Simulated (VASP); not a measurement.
Write the native input for VASP 6.6.1 that does the following.

| Property | Result |
| --- | --- |
| Task | single point |
| Functional | PBE |
| Potentials or basis | VASP PAW PBE potentials, release 64 (Ga_d, As) |
| Cutoff | 520 eV |
| k mesh | 22 × 12 × 22 |
| Occupations | gaussian, width 0.15 eV |
| Spin | no spin polarisation |
| Dipole correction | no |
| Further INCAR settings | ALGO = Normal; EDIFF = 1e-06; NBANDS = 16 |

The structure of GaAs lies in POSCAR:

```
GaAs
1.0
    2.6990449059      0.0000000000      0.0000000000
    0.0000000000      5.2313758190      0.0000000000
    0.0000000000      0.0000000000      2.7443774879
Ga As
1 1
Direct
    0.0000000000      0.5000000000      0.8247705927
    0.0000000000      0.0000000000      0.8252294073
```

This cell differs from its parent crystal: strain -0.0400 x Voigt [0, 1, 0, 0, 0, 0].

These files were run (other wordings do the same):

INCAR

```
PREC = Accurate
ENCUT = 520
EDIFF = 1E-6
ISMEAR = 0
SIGMA = 0.15
LREAL = F
LASPH = T
NELM = 80
ALGO = Normal
ISIF = 2
LWAVE = F
LCHARG = F
GGA = PE
NBANDS = 16
```

KPOINTS

```
regular mesh
0
Gamma
  22 12 22
```

Potentials or basis: VASP PAW PBE potentials, release 64 (Ga_d, As).

The run is started by

```bash
$ cat potpaw_PBE.64/Ga_d/POTCAR potpaw_PBE.64/As/POTCAR > POTCAR
$ mpirun -np 1 vasp_std > vasp.out
```

Results of the run:

| Quantity | Value |
| --- | --- |
| Pressure | 3.0 GPa |
| Band gap on the k mesh | zero (band 9 reaches 10.16 eV, above the bottom of band 10 at 3.81 eV) |

Caveat: the cell differs from its parent crystal (strain -0.0400 x Voigt [0, 1, 0, 0, 0, 0]).

Wall time 4.8 min on 1 thread of Intel(R) Xeon(R) Platinum 8259CL CPU @ 2.50GHz (Skylake/Cascade Lake) (shared host), peak memory 0.69 GiB.
